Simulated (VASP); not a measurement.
## MgSe: single point with PBE

The system is MgSe.

```
CELL_PARAMETERS angstrom
5.29463 0.00000 0.00000
0.00000 5.29463 0.00000
0.00000 0.00000 5.29463
ATOMIC_POSITIONS crystal
Mg 0.50000 0.50000 0.00000
Mg 0.50000 0.00000 0.50000
Mg 0.00000 0.50000 0.50000
Se 0.00000 0.00000 0.50000
Se 0.00000 0.50000 0.00000
Se 0.50000 0.00000 0.00000
```

The cell was built from a structure type or drawn by symmetry, and may not be a known phase.

| Quantity | Value |
| --- | --- |
| Program | VASP 6.6.1 |
| Task | single point |
| Functional | PBE |
| Potentials or basis | VASP PAW PBE potentials, release 64 (Mg, Se) |
| Cutoff | 600 eV |
| k mesh | 3 × 3 × 3 |
| Occupations | gaussian, width 0.15 eV |
| Spin | no spin polarisation |

```
Pressure               : 0.0 GPa
Band gap on the k mesh : zero (bands 12 and 13 overlap by 0.13 eV)
```

Levels at points of the mesh, in eV from the Fermi level:
```csv
k point,band 9,band 10,band 11,band 12,band 13,band 14,band 15,band 16
"(0.00, 0.00, 0.00)",-2.37,-1.53,-0.16,-0.16,-0.16,1.86,1.86,4.46
```

Wall time 22 s on 1 thread of Intel(R) Xeon(R) Platinum 8259CL CPU @ 2.50GHz (Skylake/Cascade Lake) (shared host), peak memory 0.24 GiB.

Caveat: the k points lie up to 0.40 Å⁻¹ apart; semilocal functionals underestimate gaps, so a narrow gap can read as zero.
